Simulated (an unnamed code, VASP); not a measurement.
**Li3Si: VASP beside the unnamed code**

```
Li Si
1.0
     5.16422    0.00000    0.00000
    -2.58211    4.47235    0.00000
     0.00000    0.00000    4.66535
Li Si
6 2
Direct
  0.31150 0.31150 0.25000
  0.00000 0.31150 0.75000
  0.68850 0.00000 0.25000
  0.68850 0.68850 0.75000
  0.00000 0.68850 0.25000
  0.31150 0.00000 0.75000
  0.00000 0.00000 0.00000
  0.00000 0.00000 0.50000
```

Alike in both runs: task single point; functional PBE; k mesh 6 × 6 × 4; occupations gaussian, width 0.1 eV; no spin polarisation.

|  | VASP | unnamed code |
| --- | --- | --- |
| version | VASP 6.6.1 | unnamed code |
| potentials or method | VASP PAW PBE potentials, release 64 (Li_sv, Si) | scalar-relativistic, plane waves, PAW |
| plane-wave cutoff (eV) | 520 | 420 |
| valence electrons in the cell | 26 | 26 |

The unnamed code gave:

| Property | Result |
| --- | --- |
| gap on the k mesh at the Fermi level (eV) | none |
| rms of the force components (eV/Å) | 2.416 |

Q: Estimate VASP's values.

A: gap on the k mesh at the Fermi level (eV): none; rms of the force components (eV/Å): 2.453.

Atom by atom the forces differ by 0.037 eV/Å (rms over components). A gap of «none» marks a metal or a gap that the smearing closes. With one functional, cell and mesh, what is left measures potentials, basis and numerics.

Noted on VASP's run: the cutoff is under 1.25 times that of the potentials, so the pressure is a little rough.

Run times:

- unnamed code: 1.9 s of wall time on 1 thread of an AMD EPYC 7B13 (Zen 3), started by `dft run input.yaml --threads 1 --pin off --max-ram 2560MiB --backend cpu --events-out ev --progress --plain --runs-dir out`.

Each run was timed once on a host shared with other jobs, which can slow it. A time includes anything else that the run computed. The unnamed code was a development build.
